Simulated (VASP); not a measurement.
Ta3H, 4 atoms in the cell. The cell holds a slab with vacuum, 4 atoms: a = 2.874 Å, b = 2.874 Å, c = 20.027 Å, α = 90.00°, β = 90.00°, γ = 109.47°. 

- Program: VASP 6.6.1
- Task: relaxation of the atoms
- Functional: PBE
- Potentials or basis: VASP PAW PBE potentials, release 64 (Ta_pv, H)
- Cutoff: 520 eV
- k mesh: 10 × 10 × 1
- Occupations: gaussian, width 0.1 eV
- Spin: no spin polarisation
- Dipole correction: yes
- Atoms held fixed (from 0): [0, 1, 2]
- Further INCAR settings: ALGO = Normal; EDIFF = 1e-06; IBRION = 2; EDIFFG = -0.025; NSW = 36
- Atoms held along some axes (from 0): atom 3 along a and b

Potentials or basis: VASP PAW PBE potentials, release 64 (Ta_pv, H).

The run is started by

```sh
$ cat potpaw_PBE.64/Ta_pv/POTCAR potpaw_PBE.64/H/POTCAR > POTCAR
$ mpirun -np 1 vasp_std > vasp.out
```

Hardware: 1 thread of Intel Xeon 8481C, with other jobs on the host.

How long does it take, and how much memory?

Run time: 9.8 min on 1 thread of Intel Xeon 8481C, on a shared host, peak memory 0.34 GiB. Counts: scf iterations 64, k points 31, ion steps 5.
